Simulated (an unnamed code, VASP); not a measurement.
# Two plane-wave programs on YTlO2

```
Y Tl O
1.0
     1.75623    1.01396    6.98811
    -1.75623    1.01396    6.98811
     0.00000   -2.02792    6.98811
Y Tl O
1 1 2
Direct
  0.50000 0.50000 0.50000
  0.00000 0.00000 0.00000
  0.77568 0.77568 0.77568
  0.22432 0.22432 0.22432
```

Change from the starting cell: strain +0.0750 x Voigt [0, 0, 1, 0, 0, 0], atoms carried along.

Alike in both runs: task single point; functional LDA; k mesh 9 × 9 × 9; occupations gaussian, width 0.05 eV; no spin polarisation.

|  | VASP | unnamed code |
| --- | --- | --- |
| version | VASP 6.6.1 | unnamed code |
| potentials or method | VASP PAW LDA potentials, release 64 (Y_sv, Tl_d, O) | scalar-relativistic, plane waves, PAW |
| plane-wave cutoff (eV) | 520 | 420 |
| valence electrons in the cell | 36 | 36 |

```csv
,VASP,unnamed code,unnamed code less VASP
gap on the k mesh at the Fermi level (eV),1.37,1.38,+0.003
least direct gap on the mesh (eV),1.67,1.68,+0.010
pressure (GPa),-12.4,-12.5,-0.11
"traceless stress, the component that is largest in VASP (GPa)",-4.09,-4.07,+0.017
rms of the force components (eV/Å),0.353,0.358,+0.0056
```

LDA's correlation is that of Perdew and Zunger in VASP and of Perdew and Wang (1992) in the unnamed code. Atom by atom the forces differ by 0.006 eV/Å (rms over components).

Spin-orbit coupling is off throughout.
